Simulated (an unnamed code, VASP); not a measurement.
# CuMo: VASP beside the unnamed code

The input INCAR:

```
  PREC = Accurate
  ENCUT = 520
  EDIFF = 1E-6
  ISMEAR = 0
  SIGMA = 0.2
  LREAL = False
  LASPH = True
  NELM = 80
  ALGO = Normal
  ISIF = 2
  LWAVE = False
  LCHARG = True
  GGA = PE
  LELF = True
  LVHAR = True
  NBANDS = 33
```

KPOINTS

```
Automatic mesh
0
Gamma
  12 12 4
```

Contents of POSCAR:

```
CuMo
1.0
    2.6772748130      0.0000000000      0.0000000000
   -1.3386374065      2.3185880010      0.0000000000
    0.0000000000      0.0000000000      9.1359548123
Cu Mo
2 2
Direct
    0.6666666667      0.3333333333      0.2500000000
    0.6666666667      0.3333333333      0.7500000000
    0.0000000000      0.0000000000      0.5000000000
    1.0000000000      0.0000000000      1.0000000000
```

Input for the unnamed code:

```yaml
crystal:
  lattice:
    - [2.677274813, 0.0, 0.0]
    - [-1.3386374065, 2.318588001, 0.0]
    - [0.0, 0.0, 9.1359548123]
  atoms:
    - { symbol: Cu, position: [0.6666666667, 0.3333333333, 0.25] }
    - { symbol: Cu, position: [0.6666666667, 0.3333333333, 0.75] }
    - { symbol: Mo, position: [0.0, 0.0, 0.5] }
    - { symbol: Mo, position: [1.0, 0.0, 1.0] }
basis:
  ecutwfc: 420
kpoints:
  mp_grid: { grid: [12, 12, 4] }
hamiltonian:
  xc: pbe
scf:
  occupations: { method: gaussian, width: 0.2 }
  lower_state_search: "off"
output:
  forces: true
  stress: true
  eigenvalues: true
```

Alike in both runs: task single point; functional PBE; k mesh 12 × 12 × 4; occupations gaussian, width 0.2 eV; no spin polarisation.

|  | VASP | unnamed code |
| --- | --- | --- |
| version | VASP 6.6.1 | unnamed code |
| potentials or method | VASP PAW PBE potentials, release 64 (Cu, Mo_sv) | scalar-relativistic, plane waves, PAW |
| plane-wave cutoff (eV) | 520 | 420 |
| valence electrons in the cell | 50 | 66 |

|  | VASP | unnamed code | unnamed code less VASP |
| --- | --- | --- | --- |
| gap on the k mesh at the Fermi level (eV) | none | none | - |
| pressure (GPa) | 0.7 | 0.1 | -0.61 |
| traceless stress, the component that is largest in VASP (GPa) | 0.20 | 0.00 | -0.198 |

A gap of «none» marks a metal or a gap that the smearing closes. VASP's potentials hold 50 valence electrons a cell and the unnamed code's 66, so a difference there can come from the potentials and not from the codes.

Time and hardware:

- unnamed code: 7.5 s of wall time on 1 thread of an Arm Neoverse V2, started by `dft run input.yaml --threads 1 --pin off --max-ram 2560MiB --backend cpu --events-out ev --progress --plain --runs-dir out`.

Each run was timed once on a shared host, so it is rough. A time includes anything else that the run computed. The unnamed code was a development build.
